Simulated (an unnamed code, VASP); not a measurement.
AlN: VASP beside the unnamed code

```
CELL_PARAMETERS angstrom
3.17322 0.00000 0.00000
-1.58661 2.74809 0.00000
0.00000 0.00000 4.97800
ATOMIC_POSITIONS crystal
Al 0.33333 0.66667 0.00000
Al 0.66667 0.33333 0.50000
N 0.33333 0.66667 0.38500
N 0.66667 0.33333 0.88500
```

Change from the starting cell: equal xx and yy strain of +2 %, crystal datasets.

Alike in both runs: task electric field gradients; functional PBEsol; k mesh 11 × 11 × 6; occupations fermi-dirac, width 0.02 eV; no spin polarisation.

|  | VASP | unnamed code |
| --- | --- | --- |
| version | VASP 6.6.1 | unnamed code |
| potentials or method | VASP PAW PBE potentials, release 64 (Al, N), cutoff 520 eV | all-electron PAW with datasets made for the crystal, scalar-relativistic |

The unnamed code gave:

| Item | Value |
| --- | --- |
| gap on the k mesh at the Fermi level (eV) | 3.70 |
| pressure (GPa) | -7.2 |
| traceless stress, the component that is largest in VASP (GPa) | 3.86 |
| rms of the force components (eV/Å) | 0.011 |
| size of Vzz on the site where it differs most (V/Å²) | 3.8 |

Task: What did VASP give for the same quantities?

Result: gap on the k mesh at the Fermi level (eV): 3.70; pressure (GPa): -7.2; traceless stress, the component that is largest in VASP (GPa): 3.90; rms of the force components (eV/Å): 0.013; size of Vzz on the site where it differs most (V/Å²): 3.6.

VASP's potentials were made for PBE, not for PBEsol. Atom by atom the forces differ by 0.002 eV/Å (rms over components). The unnamed code ran all-electron here, and VASP with PAW potentials.

Cost of the runs:

- unnamed code: 11 s of wall time on 1 thread of an Arm Neoverse V2, started by `dft run input.yaml --threads 1 --pin off --max-ram 6144MiB --backend cpu --events-out ev --progress --plain --runs-dir out`.

Each time is that of a single run on a shared host, so it is rough. A time includes anything else that the run computed. The unnamed code was a development build.
